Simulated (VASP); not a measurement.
Input of a VASP 6.6.1 run:

The input INCAR:

```
SYSTEM = Co
PREC     = Accurate       ! precision mode
ENCUT    = 520            ! plane-wave cutoff, eV
EDIFF    = 1E-7           ! SCF threshold, eV
ISMEAR   = -1             ! smearing method
SIGMA    = 0.1            ! smearing width, eV
LREAL    = .FALSE.        ! projectors in reciprocal space
LASPH    = .TRUE.         ! aspherical terms in the spheres
NELM     = 80             ! most SCF steps
ALGO     = Normal         ! electronic algorithm
ISIF     = 2              ! what is computed and relaxed
LWAVE    = .FALSE.        ! write WAVECAR
LCHARG   = .FALSE.        ! write CHGCAR
GGA      = PE             ! functional
NBANDS   = 16             ! bands
```

KPOINTS

```
Automatic mesh
0
G
  16 16 9
  0 0 0
```

POSCAR

```
Co
1.0
    2.4583936733      0.0000000000      0.0000000000
   -1.2291968366      2.1290313736      0.0000000000
    0.0000000000      0.0000000000      3.9606917934
Co
2
Direct
    0.3333333333      0.6666666667      0.2500000000
    0.6666666667      0.3333333333      0.7500000000
```

Potentials or basis: VASP PAW PBE potentials, release 64 (Co).

Launch:

```sh
$ cat potpaw_PBE.64/Co/POTCAR > POTCAR
$ mpirun -np 1 vasp_std > vasp.out
```

**Question.** Predict the band gap on the k mesh.

**Answer.** Zero (band 9 reaches 11.23 eV, above the bottom of band 10 at 9.70 eV).

**Question.** Estimate the pressure.

**Answer.** -0.8 GPa.

Caveat: the run has no spin polarisation. Spin polarisation is off, so any magnetic state and its effect on volume and gap are missing.

Run time: the PBE single point behind this (2 atoms in its input) took 34 s of wall time on one MPI rank of Intel Xeon Platinum 8259CL (Skylake/Cascade Lake). The host was shared with other jobs, which can slow a run.
